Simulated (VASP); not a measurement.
# Cd (Fm-3m) in VASP: single point with PBE

Aim: the single point of Cd with PBE.

Program: VASP 6.6.1. These are calculated values, not measurements. Logs are shortened: lines on timing, memory, paths and dates and some standing lists are left out, and cuts for length are marked.

### Step 1. The cell of the first run

The structure is cubic, space group Fm-3m (No. 225). Conventional cell: a = 4.436 Å, b = 4.436 Å, c = 4.436 Å, α = 90.00°, β = 90.00°, γ = 90.00°. Within 4.1 Å of Cd (site symmetry m-3m) lie 12 Cd at 3.14 Å.

This isn't the form of Cd at room conditions, which is hcp.

### Step 2. Single point, PBE

Contents of INCAR:

```
PREC = Accurate
ENCUT = 500
EDIFF = 1E-6
ISMEAR = 0
SIGMA = 0.05
LREAL = F
LASPH = T
NELM = 120
ALGO = Normal
ISIF = 2
LWAVE = F
LCHARG = F
GGA = PE
NBANDS = 12
GGA_COMPAT = F
```

Contents of KPOINTS:

```
regular mesh
0
Gamma
  16 16 16
```

Contents of POSCAR:

```
Cd
1.0
    0.0000000000      2.2181497500      2.2181497500
    2.2181497500      0.0000000000      2.2181497500
    2.2181497500      2.2181497500      0.0000000000
Cd
1
Direct
    0.0000000000      0.0000000000      0.0000000000
```

Potentials or basis: VASP PAW PBE potentials, release 64 (Cd).

The run is started by

```bash
$ cat potpaw_PBE.64/Cd/POTCAR > POTCAR
$ mpirun -np 1 vasp_std > vasp.out
```

OUTCAR:

```text
PREC = Accurate
   ENCUT = 500
   EDIFF = 1E-6
   ISMEAR = 0
   LREAL = F
   LASPH = T
   NELM = 120
   ISIF = 2
   GGA = PE

 ion  position               nearest neighbor table
   1  0.000  0.000  0.000-

  LATTYP: Found a face centered cubic cell.
 ALAT       =     4.4362995000

  Lattice vectors:

 A1 = (   0.0000000000,   2.2181497500,   2.2181497500)
 A2 = (   2.2181497500,   0.0000000000,   2.2181497500)
 A3 = (   2.2181497500,   2.2181497500,   0.0000000000)

Analysis of symmetry for initial positions (statically):
=====================================================================
 Subroutine PRICEL returns:
 Original cell was already a primitive cell.

 Routine SETGRP: Setting up the symmetry group for a
 face centered cubic supercell.

 Subroutine GETGRP returns: Found 48 space group operations
 (whereof 48 operations were pure point group operations)
 out of a pool of 48 trial point group operations.

The static configuration has the point symmetry O_h .

Analysis of symmetry for dynamics (positions and initial velocities):
=====================================================================
 Subroutine PRICEL returns:
 Original cell was already a primitive cell.

 Routine SETGRP: Setting up the symmetry group for a
 face centered cubic supercell.

 Subroutine GETGRP returns: Found 48 space group operations
 (whereof 48 operations were pure point group operations)
 out of a pool of 48 trial point group operations.

The dynamic configuration has the point symmetry O_h .

 Subroutine INISYM returns: Found 48 space group operations
 (whereof 48 operations are pure point group operations),
 and found     1 'primitive' translations

----------------------------------------------------------------------------------------

                                     Primitive cell

  volume of cell :      21.8274

  direct lattice vectors                    reciprocal lattice vectors
     0.000000000  2.218149750  2.218149750    -0.225413095  0.225413095  0.225413095
     2.218149750  0.000000000  2.218149750     0.225413095 -0.225413095  0.225413095
     2.218149750  2.218149750  0.000000000     0.225413095  0.225413095 -0.225413095

  length of vectors
     3.136937460  3.136937460  3.136937460     0.390426933  0.390426933  0.390426933

  position of ions in fractional coordinates (direct lattice)
     0.000000000  0.000000000  0.000000000

  ion indices of the primitive-cell ions
   primitive index   ion index
                 1           1

----------------------------------------------------------------------------------------

 KPOINTS: regular mesh

Automatic generation of k-mesh.
 Grid dimensions read from file:
 generate k-points for:   16   16   16

 Generating k-lattice:

  Cartesian coordinates                     Fractional coordinates (reciprocal lattice)
    -0.014088318  0.014088318  0.014088318     0.062500000  0.000000000  0.000000000
     0.014088318 -0.014088318  0.014088318     0.000000000  0.062500000  0.000000000
     0.014088318  0.014088318 -0.014088318     0.000000000  0.000000000  0.062500000

  Length of vectors
     0.024401683  0.024401683  0.024401683

  Shift w.r.t. Gamma in fractional coordinates (k-lattice)
     0.000000000  0.000000000  0.000000000

 Subroutine IBZKPT returns following result:
 ===========================================

 Found    145 irreducible k-points:

 Following reciprocal coordinates:
            Coordinates               Weight
  0.000000  0.000000  0.000000      1.000000
  0.062500  0.000000  0.000000      8.000000
  0.125000  0.000000  0.000000      8.000000
  0.187500  0.000000  0.000000      8.000000
  0.250000  0.000000  0.000000      8.000000
  0.312500  0.000000  0.000000      8.000000
[... 16 lines left out ...]
 -0.125000  0.062500  0.000000     24.000000
 -0.062500  0.062500  0.000000     12.000000
 [... further k-points ...]
   k-points           NKPTS =    145   k-points in BZ     NKDIM =    145   number of bands    NBANDS=     12
   number of dos      NEDOS =    301   number of ions     NIONS =      1
   total plane-waves  NPLWV =  13824
   dimension x,y,z NGX =    24 NGY =   24 NGZ =   24
   dimension x,y,z NGXF=    48 NGYF=   48 NGZF=   48
   ions per type =               1
   NGX,Y,Z   is equivalent  to a cutoff of  12.72, 12.72, 12.72 a.u.
   NGXF,Y,Z  is equivalent  to a cutoff of  25.44, 25.44, 25.44 a.u.
 SYSTEM =  unknown system
   PREC   = accura    normal or accurate (medium, high low for compatibility)
   ISTART =      0    job   : 0-new  1-cont  2-samecut
   ICHARG =      2    charge: 1-file 2-atom 10-const
   ISPIN  =      1    spin polarized calculation?
   LNONCOLLINEAR =      F non collinear calculations
   LSORBIT =      F    spin-orbit coupling
   LASPH  =      T    aspherical Exc in radial PAW
   ENCUT  =  500.0 eV  36.75 Ry    6.06 a.u.   5.72  5.72  5.72*2*pi/ulx,y,z
   NELM   =    120;   NELMIN=  2; NELMDL= -5     # of ELM steps
   EDIFF  = 0.1E-05   stopping-criterion for ELM
   LREAL  =      F    real-space projection
   EDIFFG = 0.1E-04   stopping-criterion for IOM
   NSW    =      0    number of steps for IOM
   IBRION =     -1    ionic relax: 0-MD 1-quasi-New 2-CG
   NFREE  =      0    steps in history (QN), initial steepest desc. (CG)
   ISIF   =      2    stress and relaxation
   ISYM   =      2    0-nonsym 1-usesym 2-fastsym
   POTIM  = 0.5000    time-step for ionic-motion
   TEBEG  =    0.0;   TEEND  =   0.0 temperature during run
   PSTRESS=    0.0 pullay stress
   NELECT =      12.0000    total number of electrons
   NUPDOWN=      -1.0000    fix difference up-down
   EMIN   =  10.00;   EMAX   =-10.00  energy-range for DOS
   EFERMI =   0.00;   METHOD = LEGACY
   ISMEAR =     0;   SIGMA  =   0.05  broadening in eV -4-tet -1-fermi 0-gaus
   EFERMI_NEDOS =   21; number of points for ismear=-14 and -15
   IALGO  =     38    algorithm
   IMIX   =      4    mixing-type and parameters
     AMIX     =   0.40;   BMIX     =  1.00
     AMIX_MAG =   1.60;   BMIX_MAG =  1.00
  volume/ion in A,a.u.               =      21.83       147.30
  Fermi-wavevector in a.u.,A,eV,Ry     =   1.341120  2.534350 24.471486  1.798604
  Thomas-Fermi vector in A             =   2.469379
   LORBIT       =      0    0 simple, 1 ext, 2 COOP (PROOUT), +10 PAW based schemes
   GGA     = PE    functional components
   LHFCALC =     F    Hartree Fock is set to
   AEXX    =    0.0000 exact exchange contribution
   IVDW    =     0    specifies the selected vdW correction
   LEPSILON=     F    determine dielectric tensor
   LRPA    =     F    only Hartree local field effects (RPA)
 non-spin polarized calculation
 Gauss-broadening in eV      SIGMA  =   0.05
  energy-cutoff  :      500.00
  volume of cell :       21.83
 maximum number of plane-waves:       568
   NGX = 11   NGY = 11   NGZ = 11

 number of electron      12.0000003 magnetization

 Free energy of the ion-electron system (eV)
  ---------------------------------------------------
  ext. energy  EPLUGINS =         0.00000000
  ---------------------------------------------------
  free energy    TOTEN  =        -0.72748148 eV

  energy without entropy =       -0.72670308  energy(sigma->0) =       -0.72709228

 E-fermi :   2.8334     XC(G=0): -10.9858

 val. band max:        2.7936643356   @ k =  -0.3750   0.3125   0.0625
 cond. band min:       2.8419824244   @ k =  -0.3750   0.1875   0.0625
 fundamental gap:      0.0483180889
 Fermi energy:         2.8333546484

 k-point     1 :       0.0000    0.0000    0.0000
  band No.  band energies     occupation
      1      -6.2977      2.00000
      2      -6.2977      2.00000
      3      -6.2977      2.00000
      4      -5.9493      2.00000
      5      -5.8445      2.00000
      6      -5.8445      2.00000
      7      16.7357      0.00000
      8      17.7932      0.00000
      9      17.7932      0.00000
     10      17.7932      0.00000
     11      21.1615      0.00000
     12      21.1615      0.00000

 k-point     2 :       0.0625    0.0000    0.0000
  band No.  band energies     occupation
      1      -6.3093      2.00000
      2      -6.2811      2.00000
      3      -6.2811      2.00000
      4      -5.8486      2.00000
      5      -5.8486      2.00000
      6      -5.8462      2.00000
      7      16.0794      0.00000
      8      17.0618      0.00000
      9      17.6277      0.00000
     10      17.6277      0.00000
     11      21.4435      0.00000
     12      21.4435      0.00000

 k-point     3 :       0.1250    0.0000    0.0000
  band No.  band energies     occupation
      1      -6.3577      2.00000
      2      -6.2404      2.00000
      3      -6.2404      2.00000
      4      -5.8531      2.00000
      5      -5.8531      2.00000
      6      -5.5204      2.00000
      7      13.8398      0.00000
      8      16.9703      0.00000
      9      17.2456      0.00000
     10      17.2456      0.00000
     11      21.4420      0.00000
     12      22.0976      0.00000

 k-point     4 :       0.1875    0.0000    0.0000
  band No.  band energies     occupation
      1      -6.4400      2.00000
      2      -6.2029      2.00000
      3      -6.2029      2.00000
      4      -5.8342      2.00000
      5      -5.8342      2.00000
      6      -4.9670      2.00000
      7      11.4362      0.00000
      8      16.8014      0.00000
      9      16.8014      0.00000
     10      16.8940      0.00000
     11      21.1054      0.00000
     12      21.9573      0.00000

 k-point     5 :       0.2500    0.0000    0.0000
  band No.  band energies     occupation
      1      -6.5390      2.00000
      2      -6.1989      2.00000
      3      -6.1989      2.00000
      4      -5.7682      2.00000
      5      -5.7682      2.00000
      6      -4.1928      2.00000
      7       9.0921      0.00000
      8      16.3687      0.00000
      9      16.3687      0.00000
     10      16.6931      0.00000
     11      20.9385      0.00000
     12      21.0378      0.00000
[... 228 lines left out ...]
      1      -6.5478      2.00000
      2      -6.2107      2.00000
      3      -6.1830      2.00000
      4      -5.8065      2.00000
      5      -5.7214      2.00000
      6      -3.7723      2.00000
      7       8.4121      0.00000
      8      14.1747      0.00000
      9      17.1468      0.00000
     10      17.3425      0.00000
     11      19.9576      0.00000
     12      20.0177      0.00000

 k-point    22 :      -0.1875    0.0625    0.0000
  band No.  band energies     occupation
      1      -6.4523      2.00000
      2      -6.2025      2.00000
      3      -6.1761      2.00000
      4      -5.8838      2.00000
      5      -5.7998      2.00000
      6      -4.6168      2.00000
      7      10.7203      0.00000
      8      14.4966      0.00000
      9      17.5885      0.00000
     10      17.9522      0.00000
     11      20.0498      0.00000
     12      20.6936      0.00000

 k-point    23 :      -0.1250    0.0625    0.0000
  band No.  band energies     occupation
      1      -6.3711      2.00000
      2      -6.2263      2.00000
      3      -6.2129      2.00000
      4      -5.8969      2.00000
      5      -5.8400      2.00000
      6      -5.2454      2.00000
      7      13.1134      0.00000
      8      14.9396      0.00000
      9      17.6773      0.00000
     10      18.2690      0.00000
     11      20.4509      0.00000
     12      21.6033      0.00000

 k-point    24 :      -0.0625    0.0625    0.0000
  band No.  band energies     occupation
      1      -6.3252      2.00000
      2      -6.2596      2.00000
      3      -6.2580      2.00000
      4      -5.8742      2.00000
      5      -5.8505      2.00000
      6      -5.6532      2.00000
      7      15.3991      0.00000
      8      15.5799      0.00000
      9      17.4869      0.00000
     10      18.1574      0.00000
     11      21.0984      0.00000
     12      21.2653      0.00000

 [... further k-points ...]

------------------------ aborting loop because EDIFF is reached ----------------------------------------

  FORCE on cell =-STRESS in cart. coord.  units (eV):
  Direction    XX          YY          ZZ          XY          YZ          ZX
  --------------------------------------------------------------------------------------
  -------------------------------------------------------------------------------------
  Total        0.3523796      0.3523796      0.3523796      0.0000000      0.0000000     -0.0000000
  in kB       25.8653716     25.8653716     25.8653716      0.0000000      0.0000000     -0.0000000
  external PRESSURE =      25.8653716 kB  Pullay stress =       0.0000000 kB

 VOLUME and BASIS-vectors are now :
 -----------------------------------------------------------------------------
  energy-cutoff  :      500.00
  volume of cell :       21.83
      direct lattice vectors                 reciprocal lattice vectors
     0.000000000  2.218149750  2.218149750    -0.225413095  0.225413095  0.225413095
     2.218149750  0.000000000  2.218149750     0.225413095 -0.225413095  0.225413095
     2.218149750  2.218149750  0.000000000     0.225413095  0.225413095 -0.225413095

 POSITION                                       TOTAL-FORCE (eV/Angst)
 -----------------------------------------------------------------------------------
      0.00000      0.00000      0.00000         0.000000      0.000000     -0.000000
 -----------------------------------------------------------------------------------
    total drift:                                0.000000     -0.000000     -0.000000

  FREE ENERGIE OF THE ION-ELECTRON SYSTEM (eV)
  ---------------------------------------------------
  free  energy   TOTEN  =        -0.7274814783 eV

  energy  without entropy=       -0.7267030820  energy(sigma->0) =       -0.72709228
```

Wall time 11 s (1 thread of Intel Xeon Platinum 8488C (Sapphire Rapids), shared host); peak memory 0.16 GiB.

What came out:

* Free energy: -0.7275 eV
* Pressure: 2.6 GPa
* Band gap on the k mesh: zero (bands 6 and 7 overlap by 3.38 eV)

Levels at points of the mesh, in eV from the Fermi level:
| k point | band 2 | band 3 | band 4 | band 5 | band 6 | band 7 | band 8 | band 9 | band 10 | band 11 |
| --- | --- | --- | --- | --- | --- | --- | --- | --- | --- | --- |
| (0.00, 0.00, 0.00) | -9.13 | -9.13 | -8.78 | -8.68 | -8.68 | 13.90 | 14.96 | 14.96 | 14.96 | 18.33 |
| (0.50, 0.00, 0.00) | -9.13 | -9.13 | -8.31 | -8.31 | -2.32 | -1.32 | 12.55 | 12.55 | 13.01 | 16.41 |
| (0.50, 0.50, 0.00) | -9.70 | -8.33 | -8.21 | -8.21 | -0.80 | 1.39 | 6.80 | 6.80 | 11.06 | 11.11 |

The gap in the log of VASP goes by the Fermi energy; the results here count the filled bands.